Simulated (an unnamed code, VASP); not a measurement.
# Sn3Se in VASP and in the unnamed code

The input INCAR:

```
  ALGO = Normal
  EDIFF = 1E-6
  ENCUT = 520
  GGA = PS
  ISIF = 2
  ISMEAR = 0
  LASPH = T
  LCHARG = F
  LREAL = F
  LWAVE = F
  NBANDS = 32
  NELM = 60
  PREC = Accurate
  SIGMA = 0.15
```

File KPOINTS:

```
k-points
0
Gamma
  12 12 12
```

The input POSCAR:

```
Sn3Se
1.0
   -1.5363416280      3.0726832559      3.0726832559
    3.0726832559     -1.5363416280      3.0726832559
    3.0726832559      3.0726832559     -1.5363416280
Sn Se
3 1
Direct
    0.2500000000      0.2500000000      0.2500000000
    0.7500000000      0.7500000000      0.7500000000
    0.5000000000      0.5000000000      0.5000000000
    0.0000000000      0.0000000000      0.0000000000
```

Input for the unnamed code:

```yaml
crystal:
  lattice:
    - [-1.536341628, 3.0726832559, 3.0726832559]
    - [3.0726832559, -1.536341628, 3.0726832559]
    - [3.0726832559, 3.0726832559, -1.536341628]
  atoms:
    - { symbol: Sn, position: [0.25, 0.25, 0.25] }
    - { symbol: Sn, position: [0.75, 0.75, 0.75] }
    - { symbol: Sn, position: [0.5, 0.5, 0.5] }
    - { symbol: Se, position: [0.0, 0.0, 0.0] }
basis:
  ecutwfc: 420
kpoints:
  mp_grid: { grid: [12, 12, 12] }
hamiltonian:
  xc: pbesol
scf:
  occupations: { method: gaussian, width: 0.15 }
output:
  forces: true
  stress: true
  eigenvalues: true
```

Alike in both runs: task single point; functional PBEsol; k mesh 12 × 12 × 12; occupations gaussian, width 0.15 eV; no spin polarisation.

|  | VASP | unnamed code |
| --- | --- | --- |
| version | VASP 6.6.1 | unnamed code |
| potentials or method | VASP PAW PBE potentials, release 64 (Sn_d, Se) | scalar-relativistic, plane waves, PAW |
| plane-wave cutoff (eV) | 520 | 420 |
| valence electrons in the cell | 48 | 58 |

|  | VASP | unnamed code | unnamed code less VASP |
| --- | --- | --- | --- |
| gap on the k mesh at the Fermi level (eV) | none | none | - |
| rms of the force components (eV/Å) | 2.809 | 2.644 | -0.1652 |

VASP's potentials were made for PBE, not for PBEsol. Atom by atom the forces differ by 0.165 eV/Å (rms over components). A gap of «none» marks a metal or a gap that the smearing closes. The functional is the same, so the differences come from potentials, cutoffs and numerics. VASP's potentials hold 48 valence electrons a cell and the unnamed code's 58, so a difference there can come from the potentials and not from the codes.

Time and hardware:

- unnamed code: 18 s of wall time on 1 thread of an Intel Xeon 6975P-C (Granite Rapids), started by `dft run input.yaml --threads 1 --pin off --max-ram 2560MiB --backend cpu --events-out ev --progress --plain --runs-dir out`.

Each time is that of a single run on a host shared with other jobs, which can slow it. A run may also have computed things that aren't shown. The unnamed code was a development build.
